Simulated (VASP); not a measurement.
# Sr2ReIrO6 (I4/m) in VASP: single point with r2SCAN

Aim: the single point of Sr2ReIrO6 with r2SCAN.

Program: VASP 6.6.1. These are calculated values, not measurements. Logs are shortened: lines on timing, memory, paths and dates and some standing lists are left out, and cuts for length are marked.

## 1. The cell of the first run

The structure is tetragonal, space group I4/m (No. 87). Conventional cell: a = 5.591 Å, b = 5.591 Å, c = 8.023 Å, α = 90.00°, β = 90.00°, γ = 90.00°. Within 2.6 Å of Re (site symmetry 4/m) lie 6 O at 1.93 to 1.95 Å. O (site symmetry 4) has 1 Re at 1.95 Å and 1 Ir at 2.06 Å within 2.6 Å. Within 2.8 Å of O (site symmetry m) lie 1 Re at 1.93 Å and 1 Ir at 2.06 Å and 2 Sr at 2.63 Å and 4 O at 2.73 to 2.74 Å. Sr (site symmetry -4) has 12 O at 2.63 to 3.02 Å and 4 Re at 3.44 Å and 4 Ir at 3.44 Å within 3.5 Å. Ir (site symmetry 4/m) has 6 O at 2.06 Å within 2.7 Å.

## 2. Single point, r2SCAN

The input, POSCAR:

```
Sr2ReIrO6
1.0
    0.0000000000      5.5910610000      0.0000000000
    5.5910610000      0.0000000000      0.0000000000
    2.7955310000      2.7955310000     -4.0116630000
Re O Sr Ir
1 6 2 1
Direct
    0.5000000000      0.5000000000      0.0000000000
    0.2570000000      0.2570000000      0.4860000000
    0.7430000000      0.7430000000      0.5140000000
    0.2238000000      0.2934000000      0.0000000000
    0.2934000000      0.7762000000      0.0000000000
    0.7762000000      0.7066000000      0.0000000000
    0.7066000000      0.2238000000      0.0000000000
    0.7500000000      0.2500000000      0.5000000000
    0.2500000000      0.7500000000      0.5000000000
    0.0000000000      0.0000000000      0.0000000000
```

The input, INCAR.step1:

```
PREC = Accurate
ENCUT = 520
ISMEAR = -1
SIGMA = 0.0176
LREAL = False
LASPH = True
NELM = 60
NBANDS = 47
GGA = PE
ALGO = Normal
EDIFF = 1E-4
LWAVE = True
LCHARG = False
```

The input, INCAR.step2:

```
PREC = Accurate
ENCUT = 520
EDIFF = 1E-6
ISMEAR = -1
SIGMA = 0.0176
LREAL = False
LASPH = True
NELM = 60
ALGO = Normal
ISIF = 2
LWAVE = False
LCHARG = True
METAGGA = R2SCAN
LMIXTAU = True
LELF = True
LVHAR = True
NBANDS = 47
ISTART = 1
```

The input, KPOINTS:

```
Automatic mesh
0
Gamma
  6 6 6
```

Potentials or basis: VASP PAW PBE potentials, release 64 (Re, O, Sr_sv, Ir).

The run is started by

```bash
> cat potpaw_PBE.64/Re/POTCAR potpaw_PBE.64/O/POTCAR potpaw_PBE.64/Sr_sv/POTCAR potpaw_PBE.64/Ir/POTCAR > POTCAR
> cp INCAR.step1 INCAR
> mpirun -np 1 vasp_std > vasp.out
> cp INCAR.step2 INCAR
> mpirun -np 1 vasp_std > vasp.out
```

OUTCAR:

```text
PREC = Accurate
   ENCUT = 520
   EDIFF = 1E-6
   ISMEAR = -1
   LREAL = False
   LASPH = True
   NELM = 60
   ISIF = 2
   METAGGA = R2SCAN
   ISTART = 1

 ion  position               nearest neighbor table
   1  0.500  0.500  0.000-   4 1.93   5 1.93   6 1.93   7 1.93   2 1.95   3 1.95   9 3.44   8 3.44
                             9 3.44   8 3.44   8 3.44   9 3.44   8 3.44   9 3.44
   2  0.257  0.257  0.486-   1 1.95  10 2.06   9 2.80   8 2.80   8 2.80   9 2.80
   3  0.743  0.743  0.514-   1 1.95  10 2.06   9 2.80   8 2.80   9 2.80   8 2.80
   4  0.224  0.293  0.000-   1 1.93  10 2.06   8 2.63   9 2.63   9 3.02   8 3.02
   5  0.293  0.776  0.000-   1 1.93  10 2.06   8 2.63   9 2.63   8 3.02   9 3.02
   6  0.776  0.707  0.000-   1 1.93  10 2.06   9 2.63   8 2.63   8 3.02   9 3.02
   7  0.707  0.224  0.000-   1 1.93  10 2.06   9 2.63   8 2.63   9 3.02   8 3.02
   8  0.750  0.250  0.500-   5 2.63   4 2.63   6 2.63   7 2.63   2 2.80   3 2.80   3 2.80   2 2.80
                             5 3.02   6 3.02   4 3.02   7 3.02  10 3.44   1 3.44   1 3.44  10 3.44
   9  0.250  0.750  0.500-   7 2.63   6 2.63   4 2.63   5 2.63   2 2.80   3 2.80   3 2.80   2 2.80
                             7 3.02   4 3.02   6 3.02   5 3.02  10 3.44   1 3.44  10 3.44   1 3.44
  10  0.000  0.000  0.000-   3 2.06   2 2.06   5 2.06   6 2.06   7 2.06   4 2.06   8 3.44   9 3.44
                             8 3.44   9 3.44   8 3.44   9 3.44   9 3.44   8 3.44

  LATTYP: Found a body centered tetragonal cell.
 ALAT       =     5.5910610000
 C/A-ratio  =     1.4350274483

  Lattice vectors:

 A1 = (  -2.7955310000,   2.7955300000,   4.0116630000)
 A2 = (   2.7955300000,  -2.7955310000,   4.0116630000)
 A3 = (   2.7955310000,   2.7955310000,  -4.0116630000)

Analysis of symmetry for initial positions (statically):
=====================================================================
 Subroutine PRICEL returns:
 Original cell was already a primitive cell.

 Routine SETGRP: Setting up the symmetry group for a
 body centered tetragonal supercell.

 Subroutine GETGRP returns: Found  8 space group operations
 (whereof  8 operations were pure point group operations)
 out of a pool of 16 trial point group operations.

The static configuration has the point symmetry C_4h.

Analysis of symmetry for dynamics (positions and initial velocities):
=====================================================================
 Subroutine PRICEL returns:
 Original cell was already a primitive cell.

 Routine SETGRP: Setting up the symmetry group for a
 body centered tetragonal supercell.

 Subroutine GETGRP returns: Found  8 space group operations
 (whereof  8 operations were pure point group operations)
 out of a pool of 16 trial point group operations.
[... 130 lines left out ...]
   EMIN   =  10.00;   EMAX   =-10.00  energy-range for DOS
   EFERMI =   0.00;   METHOD = LEGACY
   ISMEAR =    -1;   SIGMA  =   0.02  broadening in eV -4-tet -1-fermi 0-gaus
   EFERMI_NEDOS =   21; number of points for ismear=-14 and -15
   IALGO  =     38    algorithm
   IMIX   =      4    mixing-type and parameters
     AMIX     =   0.40;   BMIX     =  1.00
     AMIX_MAG =   1.60;   BMIX_MAG =  1.00
  volume/ion in A,a.u.               =      12.54        84.63
  Fermi-wavevector in a.u.,A,eV,Ry     =   1.360655  2.571265 25.189582  1.851382
  Thomas-Fermi vector in A             =   2.487299
   LORBIT       =      0    0 simple, 1 ext, 2 COOP (PROOUT), +10 PAW based schemes
   METAGGA = R2SCAN    functional components
   LHFCALC =     F    Hartree Fock is set to
   AEXX    =    0.0000 exact exchange contribution
   IVDW    =     0    specifies the selected vdW correction
   LEPSILON=     F    determine dielectric tensor
   LRPA    =     F    only Hartree local field effects (RPA)
 non-spin polarized calculation
  energy-cutoff  :      520.00
  volume of cell :      125.40
 maximum number of plane-waves:      3415
 NGX is ok and might be reduce to    42

 number of electron      71.9999992 magnetization

 Free energy of the ion-electron system (eV)
  ---------------------------------------------------
  ext. energy  EPLUGINS =         0.00000000
  ---------------------------------------------------
  free energy    TOTEN  =      -190.62087406 eV

  energy without entropy =     -190.60596248  energy(sigma->0) =     -190.61341827

 E-fermi :   6.2031     XC(G=0): -12.0370

 val. band max:        6.1834865779   @ k =  -0.1667   0.5000   0.0000
 cond. band min:       6.2047175630   @ k =   0.5000   0.3333   0.0000
 fundamental gap:      0.0212309852
 Fermi energy:         6.2030505573

 k-point     1 :       0.0000    0.0000    0.0000
  band No.  band energies     occupation
      1     -30.7953      2.00000
      2     -30.7447      2.00000
      3     -15.9518      2.00000
      4     -15.1599      2.00000
      5     -15.0858      2.00000
      6     -14.5953      2.00000
[... 1189 lines left out ...]
     46      11.9648      0.00000
     47      12.0509      0.00000

 [... further k-points ...]

------------------------ aborting loop because EDIFF is reached ----------------------------------------

  FORCE on cell =-STRESS in cart. coord.  units (eV):
  Direction    XX          YY          ZZ          XY          YZ          ZX
  --------------------------------------------------------------------------------------
  -------------------------------------------------------------------------------------
  Total        3.2954008      3.2954008     -1.1007202      0.0000067      0.0000001      0.0000001
  in kB       42.1023090     42.1023090    -14.0628910      0.0000850      0.0000018      0.0000018
  external PRESSURE =      23.3805757 kB  Pullay stress =       0.0000000 kB

 VOLUME and BASIS-vectors are now :
 -----------------------------------------------------------------------------
  energy-cutoff  :      520.00
  volume of cell :      125.40
      direct lattice vectors                 reciprocal lattice vectors
     0.000000000  5.591061000  0.000000000     0.000000000  0.178856929  0.124636613
     5.591061000  0.000000000  0.000000000     0.178856929  0.000000000  0.124636613
     2.795531000  2.795531000 -4.011663000     0.000000000  0.000000000 -0.249273182

 POSITION                                       TOTAL-FORCE (eV/Angst)
 -----------------------------------------------------------------------------------
      2.79553      2.79553      0.00000         0.000000     -0.000000      0.000000
      2.79553      2.79553     -1.94967         0.000000      0.000000     -0.635063
      5.59106      5.59106     -2.06199        -0.000000     -0.000000      0.635063
      1.64042      1.25128      0.00000        -0.301913     -1.111404      0.000000
      4.33978      1.64042      0.00000         1.111404     -0.301913      0.000000
      3.95064      4.33978      0.00000         0.301913      1.111404      0.000000
      1.25128      3.95064      0.00000        -1.111404      0.301913     -0.000000
      2.79553      5.59106     -2.00583         0.000000     -0.000000      0.000000
      5.59106      2.79553     -2.00583         0.000000     -0.000000     -0.000000
      0.00000      0.00000      0.00000         0.000000     -0.000000      0.000000
 -----------------------------------------------------------------------------------
    total drift:                               -0.000000     -0.000000      0.000000

  FREE ENERGIE OF THE ION-ELECTRON SYSTEM (eV)
  ---------------------------------------------------
  free  energy   TOTEN  =      -190.6208740551 eV

  energy  without entropy=     -190.6059624794  energy(sigma->0) =     -190.61341827
```

OUTCAR.step1:

```text
PREC = Accurate
   ENCUT = 520
   ISMEAR = -1
   LREAL = False
   LASPH = True
   NELM = 60
[... 1456 lines left out ...]
      2.79553      5.59106     -2.00583         0.000000     -0.000000     -0.000000
      5.59106      2.79553     -2.00583         0.000000      0.000000      0.000000
      0.00000      0.00000      0.00000        -0.000000      0.000000     -0.000000
 -----------------------------------------------------------------------------------
    total drift:                               -0.000000     -0.000000      0.000000

  FREE ENERGIE OF THE ION-ELECTRON SYSTEM (eV)
  ---------------------------------------------------
  free  energy   TOTEN  =       -71.9183910925 eV

  energy  without entropy=      -71.9036681128  energy(sigma->0) =      -71.91102960
```

Run time: 26 min. Hardware: 1 thread of Intel Xeon Platinum 8259CL at 2.50GHz (Skylake/Cascade Lake), shared host; peak memory 0.42 GiB.

Results:

| Quantity | Value |
| --- | --- |
| Free energy | -190.6209 eV |
| Pressure | 2.3 GPa |
| Largest force | 1.152 eV/Å |
| Band gap on the k mesh | zero (bands 36 and 37 overlap by 0.35 eV) |

Forces on the atoms (eV/Å):
```
Re   0.000  0.000  0.000
O    0.000  0.000 -0.635
O    0.000  0.000  0.635
O   -0.302 -1.111  0.000
O    1.111 -0.302  0.000
O    0.302  1.111  0.000
O   -1.111  0.302  0.000
Sr   0.000  0.000  0.000
Sr   0.000  0.000  0.000
Ir   0.000  0.000  0.000
```

Caveat: the stress differs along the axes, from -1 to 4 GPa; the PAW data sets were made with another functional, which shifts forces and pressure a little; spin-orbit coupling is left out, which moves the levels of the heavy elements.

The gap in the log of VASP goes by the Fermi energy; the results here count the filled bands.